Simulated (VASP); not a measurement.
# HfN (Fm-3m) in VASP: single point with r2SCAN+rVV10

Aim: the single point of HfN with r2SCAN+rVV10.

Program: VASP 6.6.1. These are calculated values, not measurements. Logs are shortened: lines on timing, memory, paths and dates and some standing lists are left out, and cuts for length are marked.

## (1) The cell of the first run

It takes space group Fm-3m (No. 225, cubic). The conventional cell has a = 4.515 Å, b = 4.515 Å, c = 4.515 Å, α = 90.00°, β = 90.00°, γ = 90.00°. Hf (site symmetry m-3m) has 6 N at 2.26 Å within 3.0 Å. Within 3.0 Å of N (site symmetry m-3m) lie 6 Hf at 2.26 Å.

## (2) Single point, r2SCAN+rVV10

POSCAR reads:

```
HfN
1.0
    0.0000000000      2.2576361681      2.2576361681
    2.2576361681      0.0000000000      2.2576361681
    2.2576361681      2.2576361681      0.0000000000
Hf N
1 1
Direct
    0.0000000000      0.0000000000      0.0000000000
    0.5000000000      0.5000000000      0.5000000000
```

INCAR.step1 reads:

```
SYSTEM = HfN
PREC = Accurate ; ENCUT = 660
ISMEAR = 0 ; SIGMA = 0.1
LREAL = .FALSE. ; LASPH = .TRUE.
NELM = 120 ; NBANDS = 14
GGA = PE ; ALGO = Normal
EDIFF = 1E-5 ; LWAVE = .TRUE.
LCHARG = .FALSE. ; GGA_COMPAT = .FALSE.
```

INCAR.step2 reads:

```
SYSTEM = HfN
PREC = Accurate ; ENCUT = 660
EDIFF = 1E-6 ; ISMEAR = 0
SIGMA = 0.1 ; LREAL = .FALSE.
LASPH = .TRUE. ; NELM = 120
ALGO = Normal ; ISIF = 2
LWAVE = .FALSE. ; LCHARG = .FALSE.
METAGGA = R2SCAN ; LMIXTAU = .TRUE.
LUSE_VDW = .TRUE. ; IVDW_NL = 2
BPARAM = 11.95 ; CPARAM = 0.0093
NBANDS = 14 ; ISTART = 1
GGA_COMPAT = .FALSE.
```

KPOINTS reads:

```
Automatic mesh
0
G
  16 16 16
  0 0 0
```

Potentials or basis: VASP PAW PBE potentials, release 64 (Hf_pv, N).

Launch:

```sh
$ cat potpaw_PBE.64/Hf_pv/POTCAR potpaw_PBE.64/N/POTCAR > POTCAR
$ cp INCAR.step1 INCAR
$ mpirun -np 1 vasp_std > vasp.out
$ cp INCAR.step2 INCAR
$ mpirun -np 1 vasp_std > vasp.out
```

OUTCAR:

```text
SYSTEM = HfN
   PREC = Accurate
   ENCUT = 660
   EDIFF = 1E-6
   ISMEAR = 0
   LREAL = .FALSE.
   LASPH = .TRUE.
   NELM = 120
   ISIF = 2
   METAGGA = R2SCAN
   IVDW_NL = 2
   BPARAM = 11.95
   ISTART = 1

 ion  position               nearest neighbor table
   1  0.000  0.000  0.000-   2 2.26   2 2.26   2 2.26   2 2.26   2 2.26   2 2.26
   2  0.500  0.500  0.500-   1 2.26   1 2.26   1 2.26   1 2.26   1 2.26   1 2.26

  LATTYP: Found a face centered cubic cell.
 ALAT       =     4.5152723362

  Lattice vectors:

 A1 = (   0.0000000000,   2.2576361681,   2.2576361681)
 A2 = (   2.2576361681,   0.0000000000,   2.2576361681)
 A3 = (   2.2576361681,   2.2576361681,   0.0000000000)

Analysis of symmetry for initial positions (statically):
=====================================================================
 Subroutine PRICEL returns:
 Original cell was already a primitive cell.

 Routine SETGRP: Setting up the symmetry group for a
 face centered cubic supercell.

 Subroutine GETGRP returns: Found 48 space group operations
 (whereof 48 operations were pure point group operations)
 out of a pool of 48 trial point group operations.

The static configuration has the point symmetry O_h .

Analysis of symmetry for dynamics (positions and initial velocities):
=====================================================================
 Subroutine PRICEL returns:
 Original cell was already a primitive cell.

 Routine SETGRP: Setting up the symmetry group for a
 face centered cubic supercell.

 Subroutine GETGRP returns: Found 48 space group operations
 (whereof 48 operations were pure point group operations)
 out of a pool of 48 trial point group operations.

The dynamic configuration has the point symmetry O_h .

 Subroutine INISYM returns: Found 48 space group operations
 (whereof 48 operations are pure point group operations),
 and found     1 'primitive' translations

----------------------------------------------------------------------------------------

                                     Primitive cell

  volume of cell :      23.0140

  direct lattice vectors                    reciprocal lattice vectors
     0.000000000  2.257636168  2.257636168    -0.221470584  0.221470584  0.221470584
     2.257636168  0.000000000  2.257636168     0.221470584 -0.221470584  0.221470584
     2.257636168  2.257636168  0.000000000     0.221470584  0.221470584 -0.221470584

  length of vectors
     3.192779688  3.192779688  3.192779688     0.383598303  0.383598303  0.383598303

  position of ions in fractional coordinates (direct lattice)
     0.000000000  0.000000000  0.000000000
     0.500000000  0.500000000  0.500000000

  ion indices of the primitive-cell ions
   primitive index   ion index
                 1           1
                 2           2

----------------------------------------------------------------------------------------

 KPOINTS: Automatic mesh

Automatic generation of k-mesh.
 Grid dimensions read from file:
 generate k-points for:   16   16   16

 Generating k-lattice:

  Cartesian coordinates                     Fractional coordinates (reciprocal lattice)
    -0.013841911  0.013841911  0.013841911     0.062500000  0.000000000  0.000000000
     0.013841911 -0.013841911  0.013841911     0.000000000  0.062500000  0.000000000
     0.013841911  0.013841911 -0.013841911     0.000000000  0.000000000  0.062500000

  Length of vectors
     0.023974894  0.023974894  0.023974894

  Shift w.r.t. Gamma in fractional coordinates (k-lattice)
     0.000000000  0.000000000  0.000000000

 Subroutine IBZKPT returns following result:
 ===========================================

 Found    145 irreducible k-points:

 Following reciprocal coordinates:
            Coordinates               Weight
  0.000000  0.000000  0.000000      1.000000
  0.062500  0.000000  0.000000      8.000000
  0.125000  0.000000  0.000000      8.000000
  0.187500  0.000000  0.000000      8.000000
  0.250000  0.000000  0.000000      8.000000
  0.312500  0.000000  0.000000      8.000000
[... 16 lines left out ...]
 -0.125000  0.062500  0.000000     24.000000
 -0.062500  0.062500  0.000000     12.000000
 [... further k-points ...]
   k-points           NKPTS =    145   k-points in BZ     NKDIM =    145   number of bands    NBANDS=     14
   number of dos      NEDOS =    301   number of ions     NIONS =      2
   total plane-waves  NPLWV =  21952
   dimension x,y,z NGX =    28 NGY =   28 NGZ =   28
   dimension x,y,z NGXF=    56 NGYF=   56 NGZF=   56
   ions per type =               1   1
   NGX,Y,Z   is equivalent  to a cutoff of  14.58, 14.58, 14.58 a.u.
   NGXF,Y,Z  is equivalent  to a cutoff of  29.16, 29.16, 29.16 a.u.
 SYSTEM =  HfN
   PREC   = accura    normal or accurate (medium, high low for compatibility)
   ISTART =      1    job   : 0-new  1-cont  2-samecut
   ICHARG =      0    charge: 1-file 2-atom 10-const
   ISPIN  =      1    spin polarized calculation?
   LNONCOLLINEAR =      F non collinear calculations
   LSORBIT =      F    spin-orbit coupling
   LASPH  =      T    aspherical Exc in radial PAW
   ENCUT  =  660.0 eV  48.51 Ry    6.96 a.u.   6.69  6.69  6.69*2*pi/ulx,y,z
   NELM   =    120;   NELMIN=  2; NELMDL=  0     # of ELM steps
   EDIFF  = 0.1E-05   stopping-criterion for ELM
   LREAL  =      F    real-space projection
   EDIFFG = 0.1E-04   stopping-criterion for IOM
   NSW    =      0    number of steps for IOM
   IBRION =     -1    ionic relax: 0-MD 1-quasi-New 2-CG
   NFREE  =      0    steps in history (QN), initial steepest desc. (CG)
   ISIF   =      2    stress and relaxation
   ISYM   =      2    0-nonsym 1-usesym 2-fastsym
   POTIM  = 0.5000    time-step for ionic-motion
   TEBEG  =    0.0;   TEEND  =   0.0 temperature during run
   PSTRESS=    0.0 pullay stress
   NELECT =      15.0000    total number of electrons
   NUPDOWN=      -1.0000    fix difference up-down
   EMIN   =  10.00;   EMAX   =-10.00  energy-range for DOS
   EFERMI =   0.00;   METHOD = LEGACY
   ISMEAR =     0;   SIGMA  =   0.10  broadening in eV -4-tet -1-fermi 0-gaus
   EFERMI_NEDOS =   21; number of points for ismear=-14 and -15
   IALGO  =     38    algorithm
   IMIX   =      4    mixing-type and parameters
     AMIX     =   0.40;   BMIX     =  1.00
     AMIX_MAG =   1.60;   BMIX_MAG =  1.00
  volume/ion in A,a.u.               =      11.51        77.65
  Fermi-wavevector in a.u.,A,eV,Ry     =   1.419410  2.682297 27.412008  2.014726
  Thomas-Fermi vector in A             =   2.540434
   LORBIT       =      0    0 simple, 1 ext, 2 COOP (PROOUT), +10 PAW based schemes
   METAGGA = R2SCAN    functional components
   LHFCALC =     F    Hartree Fock is set to
   AEXX    =    0.0000 exact exchange contribution
   IVDW_NL    =     2    kernel type
   BPARAM     =11.9500
   IVDW    =     0    specifies the selected vdW correction
   LEPSILON=     F    determine dielectric tensor
   LRPA    =     F    only Hartree local field effects (RPA)
 non-spin polarized calculation
 Gauss-broadening in eV      SIGMA  =   0.10
  energy-cutoff  :      660.00
  volume of cell :       23.01
 maximum number of plane-waves:       905
   NGX = 13   NGY = 13   NGZ = 13

 number of electron      15.0000002 magnetization

 Free energy of the ion-electron system (eV)
  ---------------------------------------------------
  ext. energy  EPLUGINS =         0.00000000
  ---------------------------------------------------
  free energy    TOTEN  =       -58.01333405 eV

  energy without entropy =      -58.01049973  energy(sigma->0) =      -58.01191689

 E-fermi :   8.5292     XC(G=0): -13.5995

 val. band max:        8.5272987813   @ k =  -0.1250   0.0625   0.0000
 cond. band min:       8.5415915686   @ k =   0.3750   0.1250   0.0000
 fundamental gap:      0.0142927873
 Fermi energy:         8.5291587277

 k-point     1 :       0.0000    0.0000    0.0000
  band No.  band energies     occupation
      1     -23.9655      2.00000
      2     -23.9655      2.00000
      3     -23.9655      2.00000
      4     -10.1796      2.00000
      5       5.1092      2.00000
      6       5.1092      2.00000
      7       5.1092      2.00000
      8       8.1916      2.00000
      9       8.1916      2.00000
     10       8.1916      2.00000
     11      10.5552      0.00000
     12      10.5552      0.00000
     13      10.5937      0.00000
     14      18.5521      0.00000

 k-point     2 :       0.0625    0.0000    0.0000
  band No.  band energies     occupation
      1     -24.0067      2.00000
      2     -23.9687      2.00000
      3     -23.9687      2.00000
      4     -10.0886      2.00000
      5       4.7110      2.00000
      6       4.8756      2.00000
      7       4.8756      2.00000
      8       8.2994      1.99884
      9       8.3279      1.99557
     10       8.3279      1.99557
     11      10.8643      0.00000
     12      10.8643      0.00000
     13      10.8868      0.00000
     14      18.8662      0.00000

 k-point     3 :       0.1250    0.0000    0.0000
  band No.  band energies     occupation
      1     -24.1220      2.00000
      2     -23.9778      2.00000
      3     -23.9778      2.00000
      4      -9.8271      2.00000
      5       3.7963      2.00000
      6       4.3255      2.00000
      7       4.3256      2.00000
      8       8.4972      1.34822
      9       8.6903      0.02263
     10       8.6903      0.02263
     11      11.6414      0.00000
     12      11.6763      0.00000
     13      11.6763      0.00000
     14      19.5470      0.00000

 k-point     4 :       0.1875    0.0000    0.0000
  band No.  band energies     occupation
      1     -24.2893      2.00000
      2     -23.9914      2.00000
      3     -23.9914      2.00000
      4      -9.4281      2.00000
      5       2.7153      2.00000
      6       3.6828      2.00000
      7       3.6828      2.00000
      8       8.7502      0.00177
      9       9.2296      0.00000
     10       9.2296      0.00000
     11      12.5972      0.00000
     12      12.7808      0.00000
     13      12.7808      0.00000
     14      19.5469      0.00000

 k-point     5 :       0.2500    0.0000    0.0000
  band No.  band energies     occupation
      1     -24.4793      2.00000
      2     -24.0074      2.00000
      3     -24.0074      2.00000
      4      -8.9398      2.00000
      5       1.6433      2.00000
      6       3.0759      2.00000
      7       3.0759      2.00000
      8       9.1311      0.00000
      9       9.9155      0.00000
     10       9.9155      0.00000
     11      13.5133      0.00000
[... 276 lines left out ...]
 k-point    22 :      -0.1875    0.0625    0.0000
  band No.  band energies     occupation
      1     -24.3584      2.00000
      2     -24.0339      2.00000
      3     -23.9837      2.00000
      4      -9.2239      2.00000
      5       2.1935      2.00000
      6       3.2409      2.00000
      7       3.7041      2.00000
      8       8.7801      0.00039
      9       9.1729      0.00000
     10      10.0993      0.00000
     11      12.0658      0.00000
     12      13.5626      0.00000
     13      13.8745      0.00000
     14      19.5469      0.00000

 k-point    23 :      -0.1250    0.0625    0.0000
  band No.  band energies     occupation
      1     -24.1888      2.00000
      2     -24.0124      2.00000
      3     -23.9721      2.00000
      4      -9.6420      2.00000
      5       3.1841      2.00000
      6       3.8445      2.00000
      7       4.3089      2.00000
      8       8.5273      1.02098
      9       8.6677      0.05014
     10       9.4059      0.00000
     11      11.1773      0.00000
     12      12.5379      0.00000
     13      12.6676      0.00000
     14      19.5470      0.00000

 k-point    24 :      -0.0625    0.0625    0.0000
  band No.  band energies     occupation
      1     -24.0637      2.00000
      2     -23.9895      2.00000
      3     -23.9669      2.00000
      4      -9.9428      2.00000
      5       4.0935      2.00000
      6       4.4421      2.00000
      7       4.7715      2.00000
      8       8.3399      1.99255
      9       8.3707      1.97501
     10       8.8176      0.00005
     11      10.7257      0.00000
     12      11.5760      0.00000
     13      11.6115      0.00000
     14      19.3637      0.00000

 [... further k-points ...]
[... 5 lines left out ...]
  --------------------------------------------------------------------------------------
  -------------------------------------------------------------------------------------
  Total       -0.2936273     -0.2936273     -0.2936273     -0.0000000      0.0000000     -0.0000000
  in kB      -20.4416135    -20.4416135    -20.4416135     -0.0000000      0.0000000     -0.0000000
  external PRESSURE =     -20.4416135 kB  Pullay stress =       0.0000000 kB

 VOLUME and BASIS-vectors are now :
 -----------------------------------------------------------------------------
  energy-cutoff  :      660.00
  volume of cell :       23.01
      direct lattice vectors                 reciprocal lattice vectors
     0.000000000  2.257636168  2.257636168    -0.221470584  0.221470584  0.221470584
     2.257636168  0.000000000  2.257636168     0.221470584 -0.221470584  0.221470584
     2.257636168  2.257636168  0.000000000     0.221470584  0.221470584 -0.221470584

 POSITION                                       TOTAL-FORCE (eV/Angst)
 -----------------------------------------------------------------------------------
      0.00000      0.00000      0.00000         0.000000      0.000000     -0.000000
      2.25764      2.25764      2.25764        -0.000000     -0.000000      0.000000
 -----------------------------------------------------------------------------------
    total drift:                                0.000000      0.000000      0.000000

  FREE ENERGIE OF THE ION-ELECTRON SYSTEM (eV)
  ---------------------------------------------------
  free  energy   TOTEN  =       -58.0133340511 eV

  energy  without entropy=      -58.0104997270  energy(sigma->0) =      -58.01191689
```

Run time: 7.6 min. Hardware: 1 thread of Intel Xeon (Emerald Rapids), shared host; peak memory 0.32 GiB.

Results:

| Item | Value |
| --- | --- |
| Free energy | -58.0133 eV |
| Pressure | -2.0 GPa |
| Band gap on the k mesh | zero (an odd number of electrons rules out a gap without spin polarisation) |

Levels at points of the mesh, in eV from the Fermi level:
```tsv
k point	band 5	band 6	band 7	band 8	band 9	band 10	band 11	band 12
(0.00, 0.00, 0.00)	-3.42	-3.42	-3.42	-0.34	-0.34	-0.34	2.03	2.03
(0.50, 0.00, 0.00)	-9.36	-6.65	-6.65	3.40	3.80	3.80	4.60	9.12
(0.50, 0.50, 0.00)	-5.93	-4.13	-4.13	-3.91	4.16	5.59	5.59	5.84
```

Caveat: the PAW data sets were made with another functional, which shifts forces and pressure a little; spin-orbit coupling is left out, which moves the levels of the heavy elements; an odd number of electrons without spin polarisation forces a metal; a magnetic or distorted state may lie lower.
